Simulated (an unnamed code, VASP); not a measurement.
ZnO in VASP and in the unnamed code

```
CELL_PARAMETERS angstrom
3.27701 0.00000 0.00000
-1.63850 2.83797 0.00000
0.00000 0.00000 4.87455
ATOMIC_POSITIONS crystal
Zn 0.33333 0.66667 0.00185
Zn 0.66667 0.33333 0.50185
O 0.33333 0.66667 0.38025
O 0.66667 0.33333 0.88025
```

Alike in both runs: task single point; functional LDA; k mesh 12 × 12 × 6; occupations gaussian, width 0.05 eV; no spin polarisation.

```csv
,VASP,unnamed code
version,VASP 6.6.1,unnamed code
potentials or method,"VASP PAW LDA potentials, release 64 (Zn, O_h)","scalar-relativistic, plane waves, PAW"
plane-wave cutoff (eV),1340,520
valence electrons in the cell,36,36
```

```csv
,VASP,unnamed code,unnamed code less VASP
gap on the k mesh at the Fermi level (eV),0.84,0.83,-0.009
least direct gap on the mesh (eV),0.84,0.83,-0.009
pressure (GPa),2.9,1.7,-1.18
"traceless stress, the component that is largest in VASP (GPa)",16.21,15.63,-0.581
rms of the force components (eV/Å),0.673,0.637,-0.0361
```

The unnamed code warns that its potentials were made for another functional, while VASP's fit it. LDA's correlation is that of Perdew and Zunger in VASP and of Perdew and Wang (1992) in the unnamed code. Atom by atom the forces differ by 0.036 eV/Å (rms over components).

How long it took:

- unnamed code: 24 s of wall time on 1 thread of an Arm Neoverse N1, started by `dft run input.yaml --threads 1 --pin off --max-ram 2048MiB --backend cpu --events-out ev --progress --plain --runs-dir out`.

Each time is that of a single run on a host shared with other jobs, which can slow it. A time includes anything else that the run computed. The unnamed code was a development build. These times show the scale of the cost.
